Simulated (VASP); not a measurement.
# SbPt (F-43m) in VASP: notebook

SbPt is run at these levels: PBE; tasks: single point, relaxation of cell and atoms.

Program: VASP 6.6.1. These are calculated values, not measurements. Logs are shortened: lines on timing, memory, paths and dates and some standing lists are left out, and cuts for length are marked.

## Step 1: The cell of the first run

Symmetry: F-43m, No. 216, cubic system. The conventional cell has a = 6.003 Å, b = 6.003 Å, c = 6.003 Å, α = 90.00°, β = 90.00°, γ = 90.00°. Within 3.4 Å of Sb (site symmetry -43m) lie 4 Pt at 2.60 Å. Pt (site symmetry -43m) has 4 Sb at 2.60 Å within 3.4 Å.

## Step 2: Single point, PBE

INCAR reads:

```
ALGO = Normal
EDIFF = 1E-7
ENCUT = 520
GGA = PE
ISIF = 2
ISMEAR = 0
LASPH = True
LCHARG = False
LREAL = False
LWAVE = False
NBANDS = 14
NELM = 100
PREC = Accurate
SIGMA = 0.1
```

KPOINTS reads:

```
k-points
0
Gamma
  6 6 6
```

POSCAR reads:

```
SbPt
1.0
    0.0000000000      3.0015229453      3.0015229453
    3.0015229453      0.0000000000      3.0015229453
    3.0015229453      3.0015229453      0.0000000000
Sb Pt
1 1
Direct
    0.0000000000      0.0000000000      0.0000000000
    0.7500000000      0.7500000000      0.7500000000
```

Potentials or basis: VASP PAW PBE potentials, release 64 (Sb, Pt).

Started as:

```sh
cat potpaw_PBE.64/Sb/POTCAR potpaw_PBE.64/Pt/POTCAR > POTCAR
mpirun -np 1 vasp_std > vasp.out
```

OUTCAR:

```text
EDIFF = 1E-7
   ENCUT = 520
   GGA = PE
   ISIF = 2
   ISMEAR = 0
   LASPH = True
   LREAL = False
   NELM = 100
   PREC = Accurate

 ion  position               nearest neighbor table
   1  0.000  0.000  0.000-   2 2.60   2 2.60   2 2.60   2 2.60
   2  0.750  0.750  0.750-   1 2.60   1 2.60   1 2.60   1 2.60

  LATTYP: Found a face centered cubic cell.
 ALAT       =     6.0030458906

  Lattice vectors:

 A1 = (   0.0000000000,   3.0015229453,   3.0015229453)
 A2 = (   3.0015229453,   0.0000000000,   3.0015229453)
 A3 = (   3.0015229453,   3.0015229453,   0.0000000000)

Analysis of symmetry for initial positions (statically):
=====================================================================
 Subroutine PRICEL returns:
 Original cell was already a primitive cell.

 Routine SETGRP: Setting up the symmetry group for a
 face centered cubic supercell.

 Subroutine GETGRP returns: Found 24 space group operations
 (whereof 24 operations were pure point group operations)
 out of a pool of 48 trial point group operations.

The static configuration has the point symmetry T_d .

Analysis of symmetry for dynamics (positions and initial velocities):
=====================================================================
 Subroutine PRICEL returns:
 Original cell was already a primitive cell.

 Routine SETGRP: Setting up the symmetry group for a
 face centered cubic supercell.

 Subroutine GETGRP returns: Found 24 space group operations
 (whereof 24 operations were pure point group operations)
 out of a pool of 48 trial point group operations.

The dynamic configuration has the point symmetry T_d .

 Subroutine INISYM returns: Found 24 space group operations
 (whereof 24 operations are pure point group operations),
 and found     1 'primitive' translations

----------------------------------------------------------------------------------------

                                     Primitive cell

  volume of cell :      54.0823

  direct lattice vectors                    reciprocal lattice vectors
     0.000000000  3.001522945  3.001522945    -0.166582102  0.166582102  0.166582102
     3.001522945  0.000000000  3.001522945     0.166582102 -0.166582102  0.166582102
     3.001522945  3.001522945  0.000000000     0.166582102  0.166582102 -0.166582102

  length of vectors
     4.244794457  4.244794457  4.244794457     0.288528663  0.288528663  0.288528663

  position of ions in fractional coordinates (direct lattice)
     0.000000000  0.000000000  0.000000000
     0.750000000  0.750000000  0.750000000

  ion indices of the primitive-cell ions
   primitive index   ion index
                 1           1
                 2           2

----------------------------------------------------------------------------------------

 KPOINTS: k-points

Automatic generation of k-mesh.
 Grid dimensions read from file:
 generate k-points for:    6    6    6

 Generating k-lattice:

  Cartesian coordinates                     Fractional coordinates (reciprocal lattice)
    -0.027763684  0.027763684  0.027763684     0.166666667  0.000000000  0.000000000
     0.027763684 -0.027763684  0.027763684     0.000000000  0.166666667  0.000000000
     0.027763684  0.027763684 -0.027763684     0.000000000  0.000000000  0.166666667

  Length of vectors
     0.048088111  0.048088111  0.048088111

  Shift w.r.t. Gamma in fractional coordinates (k-lattice)
     0.000000000  0.000000000  0.000000000

 Subroutine IBZKPT returns following result:
 ===========================================

 Found     16 irreducible k-points:

 Following reciprocal coordinates:
            Coordinates               Weight
  0.000000  0.000000  0.000000      1.000000
  0.166667  0.000000  0.000000      8.000000
  0.333333  0.000000  0.000000      8.000000
  0.500000  0.000000  0.000000      4.000000
  0.166667  0.166667  0.000000      6.000000
  0.333333  0.166667  0.000000     24.000000
[... 8 lines left out ...]
 -0.333333  0.333333  0.166667     24.000000
 -0.333333  0.500000  0.166667     12.000000
   k-points           NKPTS =     16   k-points in BZ     NKDIM =     16   number of bands    NBANDS=     14
   number of dos      NEDOS =    301   number of ions     NIONS =      2
   total plane-waves  NPLWV =  32768
   dimension x,y,z NGX =    32 NGY =   32 NGZ =   32
   dimension x,y,z NGXF=    64 NGYF=   64 NGZF=   64
   ions per type =               1   1
   NGX,Y,Z   is equivalent  to a cutoff of  12.53, 12.53, 12.53 a.u.
   NGXF,Y,Z  is equivalent  to a cutoff of  25.07, 25.07, 25.07 a.u.
 SYSTEM =  unknown system
   PREC   = accura    normal or accurate (medium, high low for compatibility)
   ISTART =      0    job   : 0-new  1-cont  2-samecut
   ICHARG =      2    charge: 1-file 2-atom 10-const
   ISPIN  =      1    spin polarized calculation?
   LNONCOLLINEAR =      F non collinear calculations
   LSORBIT =      F    spin-orbit coupling
   LASPH  =      T    aspherical Exc in radial PAW
   ENCUT  =  520.0 eV  38.22 Ry    6.18 a.u.   7.89  7.89  7.89*2*pi/ulx,y,z
   NELM   =    100;   NELMIN=  2; NELMDL= -5     # of ELM steps
   EDIFF  = 0.1E-06   stopping-criterion for ELM
   LREAL  =      F    real-space projection
   EDIFFG = 0.1E-05   stopping-criterion for IOM
   NSW    =      0    number of steps for IOM
   IBRION =     -1    ionic relax: 0-MD 1-quasi-New 2-CG
   NFREE  =      0    steps in history (QN), initial steepest desc. (CG)
   ISIF   =      2    stress and relaxation
   ISYM   =      2    0-nonsym 1-usesym 2-fastsym
   POTIM  = 0.5000    time-step for ionic-motion
   TEBEG  =    0.0;   TEEND  =   0.0 temperature during run
   PSTRESS=    0.0 pullay stress
   NELECT =      15.0000    total number of electrons
   NUPDOWN=      -1.0000    fix difference up-down
   EMIN   =  10.00;   EMAX   =-10.00  energy-range for DOS
   EFERMI =   0.00;   METHOD = LEGACY
   ISMEAR =     0;   SIGMA  =   0.10  broadening in eV -4-tet -1-fermi 0-gaus
   EFERMI_NEDOS =   21; number of points for ismear=-14 and -15
   IALGO  =     38    algorithm
   IMIX   =      4    mixing-type and parameters
     AMIX     =   0.40;   BMIX     =  1.00
     AMIX_MAG =   1.60;   BMIX_MAG =  1.00
  volume/ion in A,a.u.               =      27.04       182.48
  Fermi-wavevector in a.u.,A,eV,Ry     =   1.067629  2.017526 15.508344  1.139831
  Thomas-Fermi vector in A             =   2.203251
   LORBIT       =      0    0 simple, 1 ext, 2 COOP (PROOUT), +10 PAW based schemes
   GGA     = PE    functional components
   LHFCALC =     F    Hartree Fock is set to
   AEXX    =    0.0000 exact exchange contribution
   IVDW    =     0    specifies the selected vdW correction
   LEPSILON=     F    determine dielectric tensor
   LRPA    =     F    only Hartree local field effects (RPA)
 non-spin polarized calculation
 Gauss-broadening in eV      SIGMA  =   0.10
  energy-cutoff  :      520.00
  volume of cell :       54.08
 maximum number of plane-waves:      1470
   NGX = 15   NGY = 15   NGZ = 15

 number of electron      15.0000001 magnetization

 Free energy of the ion-electron system (eV)
  ---------------------------------------------------
  ext. energy  EPLUGINS =         0.00000000
  ---------------------------------------------------
  free energy    TOTEN  =       -10.54354786 eV

  energy without entropy =      -10.53559281  energy(sigma->0) =      -10.53957034

 E-fermi :   6.1211     XC(G=0):  -9.8146

 val. band max:        6.0775329762   @ k =   0.5000   0.3333   0.0000
 cond. band min:       6.1614621587   @ k =  -0.1667   0.1667   0.0000
 fundamental gap:      0.0839291825
 Fermi energy:         6.1210638152

 k-point     1 :       0.0000    0.0000    0.0000
  band No.  band energies     occupation
      1      -5.0163      2.00000
      2       1.6198      2.00000
      3       1.6198      2.00000
      4       1.6198      2.00000
      5       3.1824      2.00000
      6       3.1824      2.00000
      7       9.3149      0.00000
      8      10.0345      0.00000
      9      10.0345      0.00000
     10      10.0345      0.00000
     11      12.1065      0.00000
     12      12.1065      0.00000
     13      12.1065      0.00000
     14      14.4646      0.00000

 k-point     2 :       0.1667    0.0000    0.0000
  band No.  band energies     occupation
      1      -4.7633      2.00000
      2       1.4656      2.00000
      3       1.7078      2.00000
      4       1.7078      2.00000
      5       3.1577      2.00000
      6       3.1577      2.00000
      7       7.3402      0.00000
      8       9.3403      0.00000
      9       9.3403      0.00000
     10      10.1086      0.00000
     11      12.7207      0.00000
     12      12.7664      0.00000
     13      12.7664      0.00000
     14      15.5590      0.00000

 k-point     3 :       0.3333    0.0000    0.0000
  band No.  band energies     occupation
      1      -4.1688      2.00000
      2       1.2567      2.00000
      3       1.8514      2.00000
      4       1.8514      2.00000
      5       3.1922      2.00000
      6       3.1922      2.00000
      7       4.7389      2.00000
      8       8.3365      0.00000
      9       8.3365      0.00000
     10       9.9750      0.00000
     11      13.3447      0.00000
     12      13.3447      0.00000
     13      14.2122      0.00000
     14      15.5564      0.00000

 k-point     4 :       0.5000    0.0000    0.0000
  band No.  band energies     occupation
      1      -3.8068      2.00000
      2       1.2559      2.00000
      3       1.8978      2.00000
      4       1.8978      2.00000
      5       3.2695      2.00000
      6       3.2695      2.00000
      7       3.5403      2.00000
      8       7.8805      0.00000
      9       7.8805      0.00000
     10       9.8900      0.00000
     11      13.4114      0.00000
     12      13.4114      0.00000
     13      14.2729      0.00000
     14      17.3061      0.00000

 k-point     5 :       0.1667    0.1667    0.0000
  band No.  band energies     occupation
      1      -4.6769      2.00000
      2       1.3467      2.00000
      3       1.7857      2.00000
      4       1.7857      2.00000
      5       3.0513      2.00000
      6       3.2292      2.00000
      7       7.7287      0.00000
      8       8.3820      0.00000
      9       8.3820      0.00000
     10      10.8425      0.00000
     11      11.3890      0.00000
[... 140 lines left out ...]
 k-point    14 :       0.5000    0.3333    0.1667
  band No.  band energies     occupation
      1      -3.7249      2.00000
      2       1.1090      2.00000
      3       1.9080      2.00000
      4       2.2472      2.00000
      5       3.0871      2.00000
      6       3.2662      2.00000
      7       4.6083      2.00000
      8       5.6139      2.00000
      9       7.0112      0.00000
     10      12.0402      0.00000
     11      12.2846      0.00000
     12      13.0543      0.00000
     13      16.4021      0.00000
     14      16.5008      0.00000

 k-point    15 :      -0.3333    0.3333    0.1667
  band No.  band energies     occupation
      1      -3.4636      2.00000
      2       1.3894      2.00000
      3       1.6668      2.00000
      4       2.4069      2.00000
      5       2.9856      2.00000
      6       3.2775      2.00000
      7       4.0432      2.00000
      8       5.2178      2.00000
      9       6.4725      0.00000
     10      12.2062      0.00000
     11      12.5902      0.00000
     12      13.9821      0.00000
     13      15.4325      0.00000
     14      17.2149      0.00000

 k-point    16 :      -0.3333    0.5000    0.1667
  band No.  band energies     occupation
      1      -3.3341      2.00000
      2       1.0072      2.00000
      3       2.0779      2.00000
      4       2.5252      2.00000
      5       3.1552      2.00000
      6       3.4496      2.00000
      7       3.8765      2.00000
      8       4.8484      2.00000
      9       5.8108      1.99999
     10      11.9410      0.00000
     11      12.0576      0.00000
     12      15.0809      0.00000
     13      15.1590      0.00000
     14      19.2259      0.00000

------------------------ aborting loop because EDIFF is reached ----------------------------------------

  FORCE on cell =-STRESS in cart. coord.  units (eV):
  Direction    XX          YY          ZZ          XY          YZ          ZX
  --------------------------------------------------------------------------------------
  -------------------------------------------------------------------------------------
  Total       -0.0318406     -0.0318406     -0.0318406      0.0000000      0.0000000      0.0000000
  in kB       -0.9432725     -0.9432725     -0.9432725      0.0000000      0.0000000      0.0000000
  external PRESSURE =      -0.9432725 kB  Pullay stress =       0.0000000 kB

 VOLUME and BASIS-vectors are now :
 -----------------------------------------------------------------------------
  energy-cutoff  :      520.00
  volume of cell :       54.08
      direct lattice vectors                 reciprocal lattice vectors
     0.000000000  3.001522945  3.001522945    -0.166582102  0.166582102  0.166582102
     3.001522945  0.000000000  3.001522945     0.166582102 -0.166582102  0.166582102
     3.001522945  3.001522945  0.000000000     0.166582102  0.166582102 -0.166582102

 POSITION                                       TOTAL-FORCE (eV/Angst)
 -----------------------------------------------------------------------------------
      0.00000      0.00000      0.00000         0.000000      0.000000     -0.000000
      4.50228      4.50228      4.50228        -0.000000     -0.000000      0.000000
 -----------------------------------------------------------------------------------
    total drift:                               -0.000000     -0.000000     -0.000000

  FREE ENERGIE OF THE ION-ELECTRON SYSTEM (eV)
  ---------------------------------------------------
  free  energy   TOTEN  =       -10.5435478586 eV

  energy  without entropy=      -10.5355928142  energy(sigma->0) =      -10.53957034
```

It took 16 s on 1 thread of Intel Xeon 8259CL, shared host; peak memory 0.18 GiB.

Results:

```yaml
Free_energy: -10.5435 eV
Pressure: -0.1 GPa
Band_gap_on_the_k_mesh: zero (an odd number of electrons rules out a gap without spin polarisation)
```

Caveat: spin-orbit coupling is left out, which moves the levels of the heavy elements.

## Step 3: Relaxation of cell and atoms, PBE

This run uses another cell than the first one, of 21.38 Å³/atom.

INCAR reads:

```
SYSTEM = SbPt
PREC = Accurate
ENCUT = 600
EDIFF = 1E-7
ISMEAR = 0
SIGMA = 0.1
LREAL = .False.
LASPH = .True.
NELM = 60
ALGO = Normal
ISIF = 3
LWAVE = .False.
LCHARG = .False.
GGA = PE
IBRION = 2
NSW = 90
EDIFFG = -0.04
```

KPOINTS reads:

```
regular mesh
0
Gamma
  6 6 6
  0 0 0
```

POSCAR reads:

```
SbPt
1.0
    0.0000000000      2.7754075922      2.7754075922
    2.7754075922      0.0000000000      2.7754075922
    2.7754075922      2.7754075922      0.0000000000
Sb Pt
1 1
Direct
    0.0000000000      0.0000000000      0.0000000000
    0.7500000000      0.7500000000      0.7500000000
```

Potentials or basis: VASP PAW PBE potentials, release 64 (Sb, Pt).

Started as:

```sh
cat potpaw_PBE.64/Sb/POTCAR potpaw_PBE.64/Pt/POTCAR > POTCAR
mpirun -np 1 vasp_std > vasp.out
```

It took 55 s on 1 thread of Intel Xeon 8259CL, shared host; peak memory 0.19 GiB.

The run converged. Its results:

```
Free energy                           : -10.5411 eV
Relaxed volume                        : 27.00 Å³/atom
Relaxed cell                          : a = 4.243 Å, b = 4.243 Å, c = 4.243 Å, α = 60.00°, β = 60.00°, γ = 60.00°
Space group after relaxing (to 0.1 Å) : F-43m (No. 216)
Energy gained by relaxing             : 518.9 meV/atom
Ionic steps                           : 5
Pressure after relaxing               : 0.0 GPa
Band gap on the k mesh                : zero (an odd number of electrons rules out a gap without spin polarisation)
```

The path:
```csv
step,energy change (eV),largest force (eV/Å),pressure (GPa),volume (Å³)
1,0.0000,0.0000,37.46,42.76
2,0.6089,0.0000,-12.49,81.74
3,-1.0253,0.0000,-2.36,55.67
4,-1.0362,0.0000,-0.89,54.61
5,-1.0379,0.0000,0.02,54.01
```

Final structure:
```xyz
2
Lattice="0.0000 3.0002 3.0002 3.0002 0.0000 3.0002 3.0002 3.0002 0.0000" Properties=species:S:1:pos:R:3 pbc="T T T"
Sb    0.0000    0.0000    0.0000
Pt    4.5002    4.5002    4.5002
```

Levels at points of the mesh, in eV from the Fermi level:
```
           k point  band 3  band 4  band 5  band 6  band 7  band 8  band 9  band 10  band 11
(0.00, 0.00, 0.00)   -4.51   -4.51   -2.94   -2.94    3.20    3.92    3.92     3.92     5.99
(0.50, 0.00, 0.00)   -4.23   -4.23   -2.86   -2.86   -2.59    1.76    1.76     3.77     7.30
(0.50, 0.50, 0.00)   -3.50   -3.50   -2.75   -2.72   -2.54   -0.64   -0.64     4.55     4.66
```

Caveat: the volume moved by over 15 % at a fixed basis, so the end points are rough; spin-orbit coupling is left out, which moves the levels of the heavy elements.
